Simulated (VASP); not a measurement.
**ZrN (rocksalt type): single point with PBE**

ZrN (rocksalt type):

```xyz
2
Lattice="0.0000 2.1096 2.1096 2.1096 0.0000 2.1096 2.1096 2.1096 0.0000" Properties=species:S:1:pos:R:3 pbc="T T T"
Zr    0.0000    0.0000    0.0000
N     2.1096    2.1096    2.1096
```

```yaml
Program: VASP 6.6.1
Task: single point
Functional: PBE
Potentials_or_basis: VASP PAW PBE potentials, release 64 (Zr_sv, N)
Cutoff: 600 eV
k_mesh: 17 × 17 × 17
Occupations: fermi-dirac, width 0.08 eV
Spin: no spin polarisation
```

| Property | Result |
| --- | --- |
| Pressure | 110.6 GPa |
| Band gap on the k mesh | zero (an odd number of electrons rules out a gap without spin polarisation) |

Levels at points of the mesh, in eV from the Fermi level:
| k point | band 6 | band 7 | band 8 | band 9 | band 10 | band 11 | band 12 | band 13 |
| --- | --- | --- | --- | --- | --- | --- | --- | --- |
| (0.00, 0.00, 0.00) | -2.98 | -2.98 | -2.98 | -0.57 | -0.57 | -0.57 | 2.18 | 2.18 |

Wall time 19 s on 1 thread of Intel(R) Xeon(R) 6975P-C (Granite Rapids), on a shared host, peak memory 0.18 GiB.

Caveat: the cell stands under pressure; an odd number of electrons without spin polarisation forces a metal; a magnetic or distorted state may lie lower.
